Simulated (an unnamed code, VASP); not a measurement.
One calculation of Al3Cu, two programs

```xyz
4
Lattice="4.0011 0.0000 0.0000 0.0000 4.0011 0.0000 0.0000 0.0000 4.0011" Properties=species:S:1:pos:R:3 pbc="T T T"
Cu    0.0000    0.0000    0.0000
Al    2.0006    2.0006    0.0000
Al    2.0006    0.0000    2.0006
Al    0.0000    2.0006    2.0006
```

Change from the starting cell: volume scaled by 1.06.

Alike in both runs: task single point; functional PBEsol; k mesh 7 × 7 × 7; occupations fermi-dirac, width 0.05 eV; no spin polarisation.

```csv
,VASP,unnamed code
version,VASP 6.6.1,unnamed code
potentials or method,"VASP PAW PBE potentials, release 64 (Cu, Al), cutoff 600 eV","all-electron LAPW, scalar-relativistic"
```

|  | VASP | unnamed code | unnamed code less VASP |
| --- | --- | --- | --- |
| gap on the k mesh at the Fermi level (eV) | none | none | - |
| pressure (GPa) | -7.1 | -7.1 | -0.03 |

VASP's potentials were made for PBE, not for PBEsol. A gap of «none» marks a metal or a gap that the smearing closes. The unnamed code ran all-electron here, and VASP with PAW potentials.

Run times:

|  | VASP | unnamed code |
| --- | --- | --- |
| wall time | not given | 5.2 s |
| run on | 1 core | 2 threads |
| processor | Intel Xeon 8259CL | Arm Neoverse V2 |
| launch command | `mpirun -np 1 vasp_std > vasp.out` | `dft run input.yaml --threads 2 --pin off --max-ram 8192MiB --backend cpu --events-out ev --progress --plain --runs-dir out` |

Each time is that of a single run on a shared host, so it is rough. A run may also have computed things that aren't shown. The unnamed code was a development build.
